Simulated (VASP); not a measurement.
# Br (I4/mmm) in VASP: settings compared, part 2 of 2

VASP 6.6.1. The steps go on from the part before.

## Step 3: Single point, revpbe exchange, lda correlation, non-collinear spin, typed start (29.58 Å³/atom)

This run uses another cell than the first one, of 29.58 Å³/atom.

The input, INCAR:

```
PREC = Accurate
ENCUT = 500
EDIFF = 1E-6
ISMEAR = 0
SIGMA = 0.025
LREAL = F
LASPH = T
NELM = 200
ALGO = Normal
ISIF = 2
LWAVE = F
LCHARG = T
LNONCOLLINEAR = T
MAGMOM = 0 0 0.5
LORBIT = 11
GGA = LIBXC
LIBXC1 = GGA_X_PBE_R
LIBXC2 = LDA_C_PW
LVHAR = T
NBANDS = 18
GGA_COMPAT = F
```

The input, KPOINTS:

```
regular mesh
0
Gamma
  10 10 10
```

The input, POSCAR:

```
Br
1.0
   -1.4329190771      1.4329190771      3.6012102285
    1.4329190771     -1.4329190771      3.6012102285
    1.4329190771      1.4329190771     -3.6012102285
Br
1
Direct
    0.0000000000      0.0000000000      0.0000000000
```

Potentials or basis: VASP PAW PBE potentials, release 64 (Br).

Started as:

```console
> cat potpaw_PBE.64/Br/POTCAR > POTCAR
> mpirun -np 1 vasp_ncl > vasp.out
```

Wall time 2.8 min (1 thread of Intel Xeon Platinum 8488C (Sapphire Rapids), shared host); peak memory 0.33 GiB.

Results (log left out):

| Item | Value |
| --- | --- |
| Free energy | -0.7133 eV |
| Pressure | 6.6 GPa |
| Band gap on the k mesh | zero (bands 7 and 8 overlap by 3.87 eV) |
| Net moment | 0.00 μB per cell |
| Valence electrons inside the program's atomic spheres | Br 4.79 |

Stress tensor (GPa, compression positive):
```
7.46 0.00 0.00
0.00 7.46 0.00
0.00 0.00 4.82
```

Levels at points of the mesh, in eV from the Fermi level:
```tsv
k point	band 6	band 7	band 8	band 9	band 10	band 11
(0.00, 0.00, 0.00)	0.85	0.85	0.85	6.00	6.00	10.06
(0.50, 0.00, 0.00)	-1.87	1.68	1.68	6.87	6.87	12.18
(0.50, 0.50, 0.00)	-4.06	-0.69	-0.69	6.08	6.08	8.70
(0.50, 0.50, 0.50)	0.70	0.70	0.70	9.58	9.58	9.79
```

Moments on the atoms (μB; x, y, z):
```
Br  0.00 0.00 0.00
```

Caveat: the cell stands under pressure; the PAW data sets were made with another functional, which shifts forces and pressure a little.

## Step 4: Single point, revpbe exchange, lda correlation, non-collinear spin, typed start (30.16 Å³/atom)

This run uses another cell than the first one, of 30.16 Å³/atom.

The input, INCAR:

```
SYSTEM = Br
ALGO     = Normal         ! electronic algorithm
EDIFF    = 1E-6           ! SCF threshold, eV
ENCUT    = 500            ! plane-wave cutoff, eV
GGA      = LIBXC          ! functional
GGA_COMPAT= .False.      
ISIF     = 2              ! what is computed and relaxed
ISMEAR   = 0              ! smearing method
LASPH    = .True.         ! aspherical terms in the spheres
LCHARG   = .True.         ! write CHGCAR
LIBXC1   = GGA_X_PBE_R  
LIBXC2   = LDA_C_PW     
LNONCOLLINEAR= .True.         ! non-collinear magnetism
LORBIT   = 11             ! projections on sites
LREAL    = .False.        ! projectors in reciprocal space
LVHAR    = .True.       
LWAVE    = .False.        ! write WAVECAR
MAGMOM   = 0 0 0.5        ! initial moments
NBANDS   = 18             ! bands
NELM     = 200            ! most SCF steps
PREC     = Accurate       ! precision mode
SIGMA    = 0.025          ! smearing width, eV
```

The input, KPOINTS:

```
k-points
0
Gamma
  10 10 10
  0 0 0
```

The input, POSCAR:

```
Br
1.0
   -1.4422240072      1.4422240072      3.6245953657
    1.4422240072     -1.4422240072      3.6245953657
    1.4422240072      1.4422240072     -3.6245953657
Br
1
Direct
    0.0000000000      0.0000000000      0.0000000000
```

Potentials or basis: VASP PAW PBE potentials, release 64 (Br).

Started as:

```console
> cat potpaw_PBE.64/Br/POTCAR > POTCAR
> mpirun -np 1 vasp_ncl > vasp.out
```

OUTCAR:

```text
SYSTEM = Br
   EDIFF = 1E-6
   ENCUT = 500
   GGA = LIBXC
   ISIF = 2
   ISMEAR = 0
   LASPH = .True.
   LNONCOLLINEAR = .True.
   LORBIT = 11
   LREAL = .False.
   NELM = 200
   PREC = Accurate

 ion  position               nearest neighbor table
   1  0.000  0.000  0.000-

  LATTYP: Found a body centered tetragonal cell.
 ALAT       =     2.8844480144
 C/A-ratio  =     2.5131986069

  Lattice vectors:

 A1 = (  -1.4422240072,   1.4422240072,   3.6245953657)
 A2 = (   1.4422240072,  -1.4422240072,   3.6245953657)
 A3 = (   1.4422240072,   1.4422240072,  -3.6245953657)
[... 710 lines left out ...]
  in kB       63.2943373     63.2943373     45.0805588      0.0000006     -0.0000000      0.0000000
  external PRESSURE =      57.2230778 kB  Pullay stress =       0.0000000 kB

 VOLUME and BASIS-vectors are now :
 -----------------------------------------------------------------------------
  energy-cutoff  :      500.00
  volume of cell :       30.16
      direct lattice vectors                 reciprocal lattice vectors
    -1.442224007  1.442224007  3.624595366     0.000000000  0.346686782  0.137946433
     1.442224007 -1.442224007  3.624595366     0.346686782  0.000000000  0.137946433
     1.442224007  1.442224007 -3.624595366     0.346686782  0.346686782  0.000000000

 POSITION                                       TOTAL-FORCE (eV/Angst)
 -----------------------------------------------------------------------------------
      0.00000      0.00000      0.00000        -0.000000      0.000000      0.000000
 -----------------------------------------------------------------------------------
    total drift:                                0.000000      0.000000      0.000000

  FREE ENERGIE OF THE ION-ELECTRON SYSTEM (eV)
  ---------------------------------------------------
  free  energy   TOTEN  =        -0.7355887522 eV

  energy  without entropy=       -0.7352519666  energy(sigma->0) =       -0.73542036

 total charge

# of ion       s       p       d       tot
------------------------------------------
    1        1.682   3.075   0.025   4.782

 magnetization (x)

# of ion       s       p       d       tot
------------------------------------------
    1       -0.000   0.000   0.000  -0.000

 magnetization (y)

# of ion       s       p       d       tot
------------------------------------------
    1        0.000  -0.000   0.000  -0.000

 magnetization (z)

# of ion       s       p       d       tot
------------------------------------------
    1        0.000   0.000   0.000   0.000
```

Wall time 2.6 min (1 thread of Intel Xeon Platinum 8488C (Sapphire Rapids), shared host); peak memory 0.33 GiB.

Results:

| Quantity | Value |
| --- | --- |
| Free energy | -0.7356 eV |
| Pressure | 5.7 GPa |
| Band gap on the k mesh | zero (bands 7 and 8 overlap by 3.73 eV) |
| Net moment | 0.00 μB per cell |
| Valence electrons inside the program's atomic spheres | Br 4.78 |

Stress tensor (GPa, compression positive):
```
6.33 0.00 0.00
0.00 6.33 0.00
0.00 0.00 4.51
```

Levels at points of the mesh, in eV from the Fermi level:
```
           k point  band 5  band 6  band 7  band 8  band 9  band 10  band 11  band 12
(0.00, 0.00, 0.00)    0.82    0.82    0.82    0.82    6.04     6.04    10.10    10.10
(0.50, 0.00, 0.00)   -1.80   -1.80    1.63    1.63    6.95     6.95    12.14    12.14
(0.50, 0.50, 0.00)   -3.95   -3.95   -0.66   -0.66    6.18     6.19     8.77     8.77
(0.50, 0.50, 0.50)    0.68    0.68    0.68    0.68    9.63     9.63     9.76     9.76
```

Moments on the atoms (μB; x, y, z):
```
Br  0.00 0.00 0.00
```

Caveat: the cell stands under pressure; the PAW data sets were made with another functional, which shifts forces and pressure a little.

## Step 5: Single point, r2SCAN, non-collinear spin, zero start, spin-orbit coupling

The input, POSCAR:

```
Br
1.0
   -1.4234917050      1.4234917050      3.5775173700
    1.4234917050     -1.4234917050      3.5775173700
    1.4234917050      1.4234917050     -3.5775173700
Br
1
Direct
    0.0000000000      0.0000000000      0.0000000000
```

The input, INCAR.step1:

```
ALGO = Normal
EDIFF = 1E-5
ENCUT = 550
GGA = PE
GGA_COMPAT = F
ISMEAR = 0
LASPH = T
LCHARG = F
LNONCOLLINEAR = T
LREAL = F
LSORBIT = T
LWAVE = T
MAGMOM = 0 0 0
NBANDS = 18
NELM = 200
PREC = Accurate
SIGMA = 0.025
```

The input, INCAR.step2:

```
ALGO = Normal
EDIFF = 1E-6
ENCUT = 550
GGA_COMPAT = F
ISIF = 2
ISMEAR = 0
ISTART = 1
LASPH = T
LCHARG = F
LMIXTAU = T
LNONCOLLINEAR = T
LORBIT = 11
LORBMOM = T
LREAL = F
LSORBIT = T
LWAVE = F
MAGMOM = 0 0 0
METAGGA = R2SCAN
NBANDS = 18
NELM = 200
PREC = Accurate
SIGMA = 0.025
```

The input, KPOINTS:

```
k-points
0
Gamma
  13 13 13
```

Started as:

```console
> cat potpaw_PBE.64/Br/POTCAR > POTCAR
> cp INCAR.step1 INCAR
> mpirun -np 1 vasp_ncl > vasp.out
> cp INCAR.step2 INCAR
> mpirun -np 1 vasp_ncl > vasp.out
```

It took 19 min on 1 thread of Intel Xeon Platinum 8259CL at 2.50GHz (Skylake/Cascade Lake), shared host; peak memory 0.43 GiB.

Results (log left out):

* Free energy: -13.0599 eV
* Pressure: 0.5 GPa
* Net moment: 0.00 μB per cell
* Valence electrons inside the program's atomic spheres: Br 4.74

Stress tensor (GPa, compression positive):
```
0.63 0.00 0.00
0.00 0.63 0.00
0.00 0.00 0.37
```

Moments on the atoms (μB; x, y, z):
```
Br  0.00 0.00 0.00
```

Caveat: the PAW data sets were made with another functional, which shifts forces and pressure a little.

## Step 6: Summary

```csv
level,spin,cell,k mesh,cutoff (eV),gap on the mesh (eV),pressure (GPa),moment (μB)
"revpbe exchange, lda correlation","non-collinear, typed start","a = 4.105 Å, angles 139.4, 139.4, 58.7°, 1 atom",10 × 10 × 10,500,none,7.5,0.00
"revpbe exchange, lda correlation","non-collinear, typed start","a = 4.132 Å, angles 139.4, 139.4, 58.7°, 1 atom",10 × 10 × 10,500,none,6.6,0.00
"revpbe exchange, lda correlation","non-collinear, typed start","a = 4.159 Å, angles 139.4, 139.4, 58.7°, 1 atom",10 × 10 × 10,500,none,5.7,0.00
r2SCAN,"non-collinear, zero start, SOC","a = 4.105 Å, angles 139.4, 139.4, 58.7°, 1 atom",13 × 13 × 13,550,-,0.5,0.00
```

Alike in all rows: task single point; potentials or basis VASP PAW PBE potentials, release 64 (Br); smearing gaussian 0.025 eV.

Caveats: the PAW data sets were made with another functional, which shifts forces and pressure a little; the cell stands under pressure (at least some runs).

Absolute energies hang on the potentials; compare differences alone.
